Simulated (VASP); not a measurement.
Crystal: AlNi (CsCl type).

```
CELL_PARAMETERS angstrom
2.79951 0.00000 0.00000
0.00000 2.79951 0.00000
0.00000 0.00000 2.79951
ATOMIC_POSITIONS crystal
Ni 0.00000 0.00000 0.00000
Al 0.50000 0.50000 0.50000
```

- Program: VASP 6.6.1
- Task: relaxation of cell and atoms
- Functional: LDA
- Potentials or basis: VASP PAW LDA potentials, release 64 (Ni, Al)
- Cutoff: 600 eV
- k mesh: 15 × 15 × 15
- Occupations: fermi-dirac, width 0.1 eV
- Spin: no spin polarisation

At the start: pressure 7.4 GPa; volume 10.97 Å³/atom.

Question: How do energy, volume and symmetry change on relaxing?

Answer: Over 3 steps the energy falls by 9.3 meV/atom and the volume is 11.39 Å³/atom (+3.8 %); space group Pm-3m (No. 221, to 0.1 Å) before and after.

The path:
| step | energy change (eV) | largest force (eV/Å) | pressure (GPa) | volume (Å³) |
| --- | --- | --- | --- | --- |
| 1 | 0.0000 | 0.0000 | 7.42 | 21.94 |
| 2 | -0.0025 | 0.0000 | -6.11 | 23.59 |
| 3 | -0.0186 | 0.0000 | -0.06 | 22.78 |

Final structure:
```
Ni Al
1.0
     2.83456    0.00000    0.00000
     0.00000    2.83456    0.00000
     0.00000    0.00000    2.83456
Ni Al
1 1
Direct
  0.00000 0.00000 0.00000
  0.50000 0.50000 0.50000
```

Timing: the LDA cell relaxation behind this (2 atoms in its input) took 63 s on one MPI rank of Intel Xeon (Emerald Rapids). Launch command: `mpirun -np 1 vasp_std > vasp.out`. The host was shared with other jobs, which can slow a run.
